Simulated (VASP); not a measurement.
WSe2: single point with LDA

System: WSe2, a slab with vacuum.

```
W Se
1.0
     3.31442    0.00000    0.00000
    -1.65721    2.87037    0.00000
     0.00000    0.00000   31.23778
W Se
1 2
Cartesian
  0.0000 1.9136 9.0000
  1.6572 0.9568 10.6609
  1.6572 0.9568 7.3391
```

* Program: VASP 6.6.1
* Task: single point
* Functional: LDA
* Potentials or basis: VASP PAW LDA potentials, release 64 (W_sv, Se)
* Cutoff: 520 eV
* k mesh: 12 × 12 × 1
* Occupations: gaussian, width 0.01 eV
* Spin: no spin polarisation
* Dipole correction: yes
* Further INCAR settings: ALGO = Normal; EDIFF = 1e-06; NBANDS = 20

```json
{"Largest force": "0.283 eV/Å", "Band gap on the k mesh": "1.52 eV"}
```

Forces on the atoms (eV/Å):
```
W    0.000  0.000  0.000
Se   0.000  0.000 -0.283
Se   0.000  0.000  0.283
```

Levels at points of the mesh, in eV from the valence-band top:
```
           k point  band 10  band 11  band 12  band 13  band 14  band 15  band 16  band 17
(0.00, 0.00, 0.00)    -2.06    -1.26    -1.26    -0.26     2.95     2.95     3.16     3.16
(0.50, 0.00, 0.00)    -3.00    -2.03    -0.92    -0.92     2.34     2.73     3.71     4.37
```

Wall time 2.1 min on 1 thread of Intel(R) Xeon(R) 6975P-C (Granite Rapids), on a shared host, peak memory 0.39 GiB.

Caveat: spin-orbit coupling is left out, which moves the levels of the heavy elements.
